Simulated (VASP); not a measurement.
# FeO (R-3m) in VASP: notebook

FeO is run at these levels: PBE+D4; tasks: single point.

Program: VASP 6.6.1. These are calculated values, not measurements. Logs are shortened: lines on timing, memory, paths and dates and some standing lists are left out, and cuts for length are marked.

## 1. The cell of the first run

The structure is trigonal, space group R-3m (No. 166). The conventional cell has a = 3.038 Å, b = 3.038 Å, c = 7.559 Å, α = 90.00°, β = 90.00°, γ = 120.00°. Fe (site symmetry -3m) has 6 O at 2.16 Å within 2.9 Å. Within 2.9 Å of O (site symmetry -3m) lie 6 Fe at 2.16 Å.

## 2. Single point, PBE+D4, collinear spin, ferromagnetic start

Contents of INCAR:

```
SYSTEM = FeO
PREC = Accurate
ENCUT = 600
EDIFF = 1E-6
ISMEAR = -1
SIGMA = 0.1
LREAL = .False.
LASPH = .True.
NELM = 200
ALGO = Normal
ISIF = 2
LWAVE = .False.
LCHARG = .False.
ISPIN = 2
MAGMOM = 3.5 0
LORBIT = 11
LMAXMIX = 4
GGA = PE
IVDW = 13
NBANDS = 18
GGA_COMPAT = .False.
```

Contents of KPOINTS:

```
regular mesh
0
Gamma
  14 14 14
  0 0 0
```

Contents of POSCAR:

```
FeO
1.0
    1.5188209000      0.8768916600      2.5195772800
   -1.5188209000      0.8768916600      2.5195772800
    0.0000000000     -1.7537833100      2.5195772800
Fe O
1 1
Direct
    0.0000000000      0.0000000000      0.0000000000
    0.5000000000      0.5000000000      0.5000000000
```

Potentials or basis: VASP PAW PBE potentials, release 64 (Fe, O).

The run is started by

```console
$ cat potpaw_PBE.64/Fe/POTCAR potpaw_PBE.64/O/POTCAR > POTCAR
$ mpirun -np 1 vasp_std > vasp.out
```

OUTCAR:

```text
SYSTEM = FeO
   PREC = Accurate
   ENCUT = 600
   EDIFF = 1E-6
   ISMEAR = -1
   LREAL = .False.
   LASPH = .True.
   NELM = 200
   ISIF = 2
   ISPIN = 2
   LORBIT = 11
   GGA = PE
   IVDW = 13

 ion  position               nearest neighbor table
   1  0.000  0.000  0.000-   2 2.16   2 2.16   2 2.16   2 2.16   2 2.16   2 2.16
   2  0.500  0.500  0.500-   1 2.16   1 2.16   1 2.16   1 2.16   1 2.16   1 2.16

  LATTYP: Found a trigonal (rhomboedric) cell.
 ALAT       =     3.0698575829
 COS(alpha) =     0.5104391615

  Lattice vectors:

 A1 = (   1.5188209000,   0.8768916600,   2.5195772800)
 A2 = (  -1.5188209000,   0.8768916600,   2.5195772800)
 A3 = (   0.0000000000,  -1.7537833100,   2.5195772800)

Analysis of symmetry for initial positions (statically):
=====================================================================
 Subroutine PRICEL returns:
 Original cell was already a primitive cell.

 Routine SETGRP: Setting up the symmetry group for a
 trigonal (rhombohedral) supercell.

 Subroutine GETGRP returns: Found 12 space group operations
 (whereof 12 operations were pure point group operations)
 out of a pool of 12 trial point group operations.

The static configuration has the point symmetry D_3d.

Analysis of symmetry for dynamics (positions and initial velocities):
=====================================================================
 Subroutine PRICEL returns:
 Original cell was already a primitive cell.

 Routine SETGRP: Setting up the symmetry group for a
 trigonal (rhombohedral) supercell.

 Subroutine GETGRP returns: Found 12 space group operations
 (whereof 12 operations were pure point group operations)
 out of a pool of 12 trial point group operations.

The dynamic configuration has the point symmetry D_3d.

Analysis of structural, dynamic, and magnetic symmetry:
=====================================================================
 Subroutine PRICEL returns:
 Original cell was already a primitive cell.

 Routine SETGRP: Setting up the symmetry group for a
 trigonal (rhombohedral) supercell.

 Subroutine GETGRP returns: Found 12 space group operations
 (whereof 12 operations were pure point group operations)
 out of a pool of 12 trial point group operations.

The overall configuration has the point symmetry D_3d.

 Subroutine INISYM returns: Found 12 space group operations
 (whereof 12 operations are pure point group operations),
 and found     1 'primitive' translations

----------------------------------------------------------------------------------------

                                     Primitive cell

  volume of cell :      20.1341

  direct lattice vectors                    reciprocal lattice vectors
     1.518820900  0.876891660  2.519577280     0.329202739  0.190065290  0.132297324
    -1.518820900  0.876891660  2.519577280    -0.329202739  0.190065290  0.132297324
     0.000000000 -1.753783310  2.519577280     0.000000000 -0.380130579  0.132297325

  length of vectors
     3.069857583  3.069857583  3.069857581     0.402494521  0.402494521  0.402494521

  position of ions in fractional coordinates (direct lattice)
     0.000000000  0.000000000  0.000000000
     0.500000000  0.500000000  0.500000000

  ion indices of the primitive-cell ions
   primitive index   ion index
                 1           1
                 2           2

----------------------------------------------------------------------------------------

 KPOINTS: regular mesh

Automatic generation of k-mesh.
 Grid dimensions read from file:
 generate k-points for:   14   14   14

 Generating k-lattice:

  Cartesian coordinates                     Fractional coordinates (reciprocal lattice)
     0.023514481  0.013576092  0.009449809     0.071428571  0.000000000  0.000000000
    -0.023514481  0.013576092  0.009449809     0.000000000  0.071428571  0.000000000
     0.000000000 -0.027152184  0.009449809     0.000000000  0.000000000  0.071428571

  Length of vectors
     0.028749609  0.028749609  0.028749609

  Shift w.r.t. Gamma in fractional coordinates (k-lattice)
     0.000000000  0.000000000  0.000000000

 Subroutine IBZKPT returns following result:
 ===========================================

 Found    288 irreducible k-points:

 Following reciprocal coordinates:
            Coordinates               Weight
  0.000000  0.000000  0.000000      1.000000
  0.071429  0.000000  0.000000      6.000000
  0.142857 -0.000000  0.000000      6.000000
  0.214286  0.000000  0.000000      6.000000
  0.285714  0.000000  0.000000      6.000000
  0.357143 -0.000000  0.000000      6.000000
[... 16 lines left out ...]
  0.214286  0.142857 -0.000000     12.000000
  0.285714  0.142857  0.000000     12.000000
 [... further k-points ...]
   k-points           NKPTS =    288   k-points in BZ     NKDIM =    288   number of bands    NBANDS=     18
   number of dos      NEDOS =    301   number of ions     NIONS =      2
   total plane-waves  NPLWV =  21952
   dimension x,y,z NGX =    28 NGY =   28 NGZ =   28
   dimension x,y,z NGXF=    56 NGYF=   56 NGZF=   56
   ions per type =               1   1
   NGX,Y,Z   is equivalent  to a cutoff of  15.16, 15.16, 15.16 a.u.
   NGXF,Y,Z  is equivalent  to a cutoff of  30.33, 30.33, 30.33 a.u.
 SYSTEM =  FeO
   PREC   = accura    normal or accurate (medium, high low for compatibility)
   ISTART =      0    job   : 0-new  1-cont  2-samecut
   ICHARG =      2    charge: 1-file 2-atom 10-const
   ISPIN  =      2    spin polarized calculation?
   LNONCOLLINEAR =      F non collinear calculations
   LSORBIT =      F    spin-orbit coupling
   LASPH  =      T    aspherical Exc in radial PAW
   ENCUT  =  600.0 eV  44.10 Ry    6.64 a.u.   6.13  6.13  6.13*2*pi/ulx,y,z
   NELM   =    200;   NELMIN=  2; NELMDL= -5     # of ELM steps
   EDIFF  = 0.1E-05   stopping-criterion for ELM
   LREAL  =      F    real-space projection
   EDIFFG = 0.1E-04   stopping-criterion for IOM
   NSW    =      0    number of steps for IOM
   IBRION =     -1    ionic relax: 0-MD 1-quasi-New 2-CG
   NFREE  =      0    steps in history (QN), initial steepest desc. (CG)
   ISIF   =      2    stress and relaxation
   ISYM   =      2    0-nonsym 1-usesym 2-fastsym
   POTIM  = 0.5000    time-step for ionic-motion
   TEBEG  =    0.0;   TEEND  =   0.0 temperature during run
   PSTRESS=    0.0 pullay stress
   NELECT =      14.0000    total number of electrons
   NUPDOWN=      -1.0000    fix difference up-down
   EMIN   =  10.00;   EMAX   =-10.00  energy-range for DOS
   EFERMI =   0.00;   METHOD = LEGACY
   ISMEAR =    -1;   SIGMA  =   0.10  broadening in eV -4-tet -1-fermi 0-gaus
   EFERMI_NEDOS =   21; number of points for ismear=-14 and -15
   IALGO  =     38    algorithm
   IMIX   =      4    mixing-type and parameters
     AMIX     =   0.40;   BMIX     =  1.00
     AMIX_MAG =   1.60;   BMIX_MAG =  1.00
  volume/ion in A,a.u.               =      10.07        67.94
  Fermi-wavevector in a.u.,A,eV,Ry     =   1.450353  2.740770 28.620176  2.103524
  Thomas-Fermi vector in A             =   2.567975
   LORBIT       =     11    0 simple, 1 ext, 2 COOP (PROOUT), +10 PAW based schemes
   GGA     = PE    functional components
   LHFCALC =     F    Hartree Fock is set to
   AEXX    =    0.0000 exact exchange contribution
   IVDW    =    13    specifies the selected vdW correction
   LEPSILON=     F    determine dielectric tensor
   LRPA    =     F    only Hartree local field effects (RPA)
 spin polarized calculation
  energy-cutoff  :      600.00
  volume of cell :       20.13
 maximum number of plane-waves:       686
 NGX is ok and might be reduce to    28

 number of electron      14.0000000 magnetization       3.9966727

 Free energy of the ion-electron system (eV)
  ---------------------------------------------------
  ext. energy  EPLUGINS =         0.00000000
  ---------------------------------------------------
  free energy    TOTEN  =       -14.95474896 eV

  energy without entropy =      -14.90653553  energy(sigma->0) =      -14.93064225

 E-fermi :   6.1257     XC(G=0): -12.1333

 val. band max:        6.1253224058   @ k =   0.2857   0.2143   0.1429
 cond. band min:       6.1268666420   @ k =  -0.2857   0.4286   0.2143
 fundamental gap:      0.0015442362
 Fermi energy:         6.1257426136

 spin component 1

 k-point     1 :       0.0000    0.0000    0.0000
  band No.  band energies     occupation
      1     -14.5366      1.00000
      2       2.2428      1.00000
      3       2.2974      1.00000
      4       2.3053      1.00000
      5       2.3053      1.00000
      6       2.3970      1.00000
[... 10 lines left out ...]
     17      26.7820      0.00000
     18      29.8340      0.00000

 k-point     2 :       0.0714    0.0000    0.0000
  band No.  band energies     occupation
      1     -14.4862      1.00000
      2       1.6835      1.00000
      3       1.7181      1.00000
      4       1.7638      1.00000
      5       2.3141      1.00000
      6       2.3544      1.00000
[... 10 lines left out ...]
     17      27.4045      0.00000
     18      30.6807      0.00000

 k-point     3 :       0.1429   -0.0000    0.0000
  band No.  band energies     occupation
      1     -14.3414      1.00000
      2       0.7843      1.00000
      3       1.0751      1.00000
      4       1.1501      1.00000
      5       2.4176      1.00000
      6       2.4593      1.00000
[... 412 lines left out ...]
 k-point    23 :       0.2143    0.1429   -0.0000
  band No.  band energies     occupation
      1     -14.1393      1.00000
      2      -0.4174      1.00000
      3       1.1365      1.00000
      4       1.1810      1.00000
      5       2.1550      1.00000
      6       2.6479      1.00000
[... 10 lines left out ...]
     17      31.0512      0.00000
     18      31.8055      0.00000

 k-point    24 :       0.2857    0.1429    0.0000
  band No.  band energies     occupation
      1     -13.9340      1.00000
      2      -0.9337      1.00000
      3       0.5214      1.00000
      4       0.7143      1.00000
      5       2.3027      1.00000
      6       2.8238      1.00000
[... 10 lines left out ...]
     17      32.7410      0.00000
     18      33.4660      0.00000

 [... further k-points ...]

 spin component 2

 k-point     1 :       0.0000    0.0000    0.0000
  band No.  band energies     occupation
      1     -14.0066      1.00000
      2       2.8495      1.00000
      3       2.9522      1.00000
      4       2.9522      1.00000
      5       5.3621      0.99952
      6       5.4485      0.99886
[... 10 lines left out ...]
     17      28.3743      0.00000
     18      30.9111      0.00000

 k-point     2 :       0.0714    0.0000    0.0000
  band No.  band energies     occupation
      1     -13.9556      1.00000
      2       2.5188      1.00000
      3       2.7102      1.00000
      4       2.7982      1.00000
      5       5.4291      0.99906
      6       5.5118      0.99785
[... 10 lines left out ...]
     17      28.8547      0.00000
     18      31.8627      0.00000

 k-point     3 :       0.1429   -0.0000    0.0000
  band No.  band energies     occupation
      1     -13.8090      1.00000
      2       1.6133      1.00000
      3       2.3399      1.00000
      4       2.4330      1.00000
      5       5.5928      0.99518
      6       5.6505      0.99144
[... 412 lines left out ...]
 k-point    23 :       0.2143    0.1429   -0.0000
  band No.  band energies     occupation
      1     -13.6020      1.00000
      2       0.6209      1.00000
      3       2.1932      1.00000
      4       2.2314      1.00000
      5       5.1198      0.99996
      6       6.1589      0.41795
[... 10 lines left out ...]
     17      32.2563      0.00000
     18      33.0282      0.00000

 k-point    24 :       0.2857    0.1429    0.0000
  band No.  band energies     occupation
      1     -13.3923      1.00000
      2      -0.0047      1.00000
      3       1.7210      1.00000
      4       1.8912      1.00000
      5       5.2597      0.99983
      6       6.3156      0.13030
[... 10 lines left out ...]
     17      33.6140      0.00000
     18      34.4621      0.00000

 [... further k-points ...]

------------------------ aborting loop because EDIFF is reached ----------------------------------------

  DFT-D4 for vdW energy calculation

  Edisp (eV):   -0.66889

  FORCE on cell =-STRESS in cart. coord.  units (eV):
  Direction    XX          YY          ZZ          XY          YZ          ZX
  --------------------------------------------------------------------------------------
  -------------------------------------------------------------------------------------
  Total      -0.64123    -0.64123    -0.77383    -0.00000    -0.00000     0.00000
  in kB     -51.02590   -51.02590   -61.57749    -0.00000    -0.00000     0.00000
  external pressure =      -54.54 kB  Pullay stress =        0.00 kB

 VOLUME and BASIS-vectors are now :
 -----------------------------------------------------------------------------
  energy-cutoff  :      600.00
  volume of cell :       20.13
      direct lattice vectors                 reciprocal lattice vectors
     1.518820900  0.876891660  2.519577280     0.329202739  0.190065290  0.132297324
    -1.518820900  0.876891660  2.519577280    -0.329202739  0.190065290  0.132297324
     0.000000000 -1.753783310  2.519577280     0.000000000 -0.380130579  0.132297325

 POSITION                                       TOTAL-FORCE (eV/Angst)
 -----------------------------------------------------------------------------------
      0.00000      0.00000      0.00000         0.000000     -0.000000     -0.000000
      0.00000      0.00000      3.77937        -0.000000      0.000000      0.000000
 -----------------------------------------------------------------------------------
    total drift:                                0.000000     -0.000000      0.000000

  FREE ENERGIE OF THE ION-ELECTRON SYSTEM (eV)
  ---------------------------------------------------
  free  energy   TOTEN  =       -15.6236398435 eV

  energy  without entropy=      -15.5754264190  energy(sigma->0) =      -15.59953313

 total charge

# of ion       s       p       d       tot
------------------------------------------
    1        0.286   0.354   6.084   6.724
    2        1.553   3.436   0.000   4.989
--------------------------------------------------
tot          1.839   3.791   6.084  11.713

 magnetization (x)

# of ion       s       p       d       tot
------------------------------------------
    1        0.027   0.021   3.568   3.616
    2        0.030   0.270   0.000   0.299
--------------------------------------------------
tot          0.057   0.291   3.568   3.915
```

It took 7.1 min on 1 thread of Oxide Virtual Turin-like, shared host; peak memory 0.29 GiB.

What came out:

```
Free energy                                           : -15.6236 eV
Pressure                                              : -5.5 GPa
Band gap on the k mesh                                : zero (filled and empty bands overlap)
Net moment                                            : 4.00 μB per cell
Site moments                                          : Fe +3.62; O +0.30 μB
Valence electrons inside the program's atomic spheres : Fe 6.72; O 4.99
Dispersion energy per atom                            : -0.334 eV
```

Levels at points of the mesh, in eV from the Fermi level:
Spin up:
| k point | band 5 | band 6 | band 7 | band 8 | band 9 | band 10 | band 11 | band 12 | band 13 | band 14 |
| --- | --- | --- | --- | --- | --- | --- | --- | --- | --- | --- |
| (0.00, 0.00, 0.00) | -3.82 | -3.73 | -3.73 | -3.65 | -3.65 | 0.08 | 15.46 | 16.74 | 17.15 | 17.15 |
| (0.50, 0.00, 0.00) | -3.06 | -3.01 | -2.46 | -0.34 | -0.31 | 4.06 | 8.49 | 12.36 | 12.56 | 19.36 |
| (0.50, 0.50, 0.00) | -4.74 | -3.27 | -2.79 | -2.77 | -2.77 | 5.26 | 8.72 | 10.76 | 14.55 | 14.77 |
| (0.50, 0.50, 0.50) | -3.06 | -3.06 | -2.52 | -0.35 | -0.35 | 4.18 | 8.26 | 12.75 | 12.75 | 19.60 |
Spin down:
| k point | band 3 | band 4 | band 5 | band 6 | band 7 | band 8 |
| --- | --- | --- | --- | --- | --- | --- |
| (0.00, 0.00, 0.00) | -3.17 | -3.17 | -0.76 | -0.68 | -0.68 | 0.22 |
| (0.50, 0.00, 0.00) | -5.17 | -5.07 | 0.37 | 0.45 | 0.64 | 2.78 |
| (0.50, 0.50, 0.00) | -4.43 | -4.32 | -2.07 | 0.73 | 0.75 | 0.77 |
| (0.50, 0.50, 0.50) | -5.02 | -5.02 | 0.39 | 0.39 | 0.58 | 2.75 |

Caveat: the cell stands under tension; a cell with one magnetic atom can't hold antiferromagnetic order, which such compounds often take; semilocal functionals often make such compounds metallic where correlation or magnetic order opens a gap, which also shifts bond lengths. With open d or f shells a metallic result of PBE can be an artefact of self-interaction; +U or a hybrid may open a gap.

## 3. Single point, PBE+D4, collinear spin, ferromagnetic start

This run uses another cell than the first one, of 10.58 Å³/atom.

Contents of INCAR:

```
PREC     = Accurate       # precision mode
ENCUT    = 600            # plane-wave cutoff, eV
EDIFF    = 1E-6           # SCF threshold, eV
ISMEAR   = -1             # smearing method
SIGMA    = 0.1            # smearing width, eV
LREAL    = False          # projectors in reciprocal space
LASPH    = True           # aspherical terms in the spheres
NELM     = 200            # most SCF steps
ALGO     = Normal         # electronic algorithm
ISIF     = 2              # what is computed and relaxed
LWAVE    = False          # write WAVECAR
LCHARG   = False          # write CHGCAR
ISPIN    = 2              # spin polarisation
MAGMOM   = 3.5 0          # initial moments
LORBIT   = 11             # projections on sites
LMAXMIX  = 4              # l up to which the mixer works
GGA      = PE             # functional
IVDW     = 13             # dispersion correction
NBANDS   = 18             # bands
GGA_COMPAT= False
```

Contents of KPOINTS:

```
regular mesh
0
Gamma
  14 14 14
```

Contents of POSCAR:

```
FeO
1.0
    1.5567914225      0.8988139515      2.5195772800
   -1.5567914225      0.8988139515      2.5195772800
    0.0000000000     -1.7976278927      2.5195772800
Fe O
1 1
Direct
    0.0000000000      0.0000000000      0.0000000000
    0.5000000000      0.5000000000      0.5000000000
```

Potentials or basis: VASP PAW PBE potentials, release 64 (Fe, O).

The run is started by

```console
$ cat potpaw_PBE.64/Fe/POTCAR potpaw_PBE.64/O/POTCAR > POTCAR
$ mpirun -np 1 vasp_std > vasp.out
```

Run time: 7 min. Hardware: 1 thread of Oxide Virtual Turin-like, shared host; peak memory 0.3 GiB.

The run converged. Its results:

| Item | Value |
| --- | --- |
| Free energy | -15.5662 eV |
| Pressure | -13.0 GPa |
| Band gap on the k mesh | zero (filled and empty bands overlap) |
| Net moment | 4.00 μB per cell |
| Site moments | Fe +3.62; O +0.29 μB |
| Valence electrons inside the program's atomic spheres | Fe 6.65; O 4.96 |
| Dispersion energy per atom | -0.321 eV |

Stress tensor (GPa, compression positive):
```
-13.22   0.00   0.00
  0.00 -13.22   0.00
  0.00   0.00 -12.56
```

Levels at points of the mesh, in eV from the Fermi level:
Spin up:
```csv
k point,band 5,band 6,band 7,band 8,band 9,band 10,band 11,band 12,band 13,band 14
"(0.00, 0.00, 0.00)",-3.64,-3.64,-3.61,-3.61,-3.55,-0.18,15.28,16.53,16.53,16.76
"(0.50, 0.00, 0.00)",-3.09,-3.06,-2.53,-0.49,-0.47,3.98,7.93,12.16,12.27,18.79
"(0.50, 0.50, 0.00)",-4.60,-3.29,-2.90,-2.83,-2.83,4.90,8.40,10.51,14.03,14.15
"(0.50, 0.50, 0.50)",-3.06,-3.06,-2.51,-0.47,-0.47,3.92,8.06,12.05,12.05,18.65
```
Spin down:
| k point | band 1 | band 2 | band 3 | band 4 | band 5 | band 6 | band 7 | band 8 | band 9 | band 10 |
| --- | --- | --- | --- | --- | --- | --- | --- | --- | --- | --- |
| (0.00, 0.00, 0.00) | -19.75 | -3.07 | -3.07 | -3.02 | -0.65 | -0.65 | -0.61 | 0.24 | 0.24 | 0.62 |
| (0.50, 0.00, 0.00) | -18.71 | -7.55 | -4.83 | -4.77 | 0.36 | 0.39 | 0.56 | 2.59 | 2.61 | 4.46 |
| (0.50, 0.50, 0.00) | -18.68 | -6.49 | -4.19 | -4.13 | -1.89 | 0.69 | 0.69 | 0.73 | 1.03 | 6.25 |
| (0.50, 0.50, 0.50) | -18.68 | -7.52 | -4.85 | -4.85 | 0.39 | 0.39 | 0.58 | 2.62 | 2.62 | 4.40 |

Caveat: the cell stands under tension; a cell with one magnetic atom can't hold antiferromagnetic order, which such compounds often take; semilocal functionals often make such compounds metallic where correlation or magnetic order opens a gap, which also shifts bond lengths. With open d or f shells a metallic result of PBE can be an artefact of self-interaction; +U or a hybrid may open a gap.
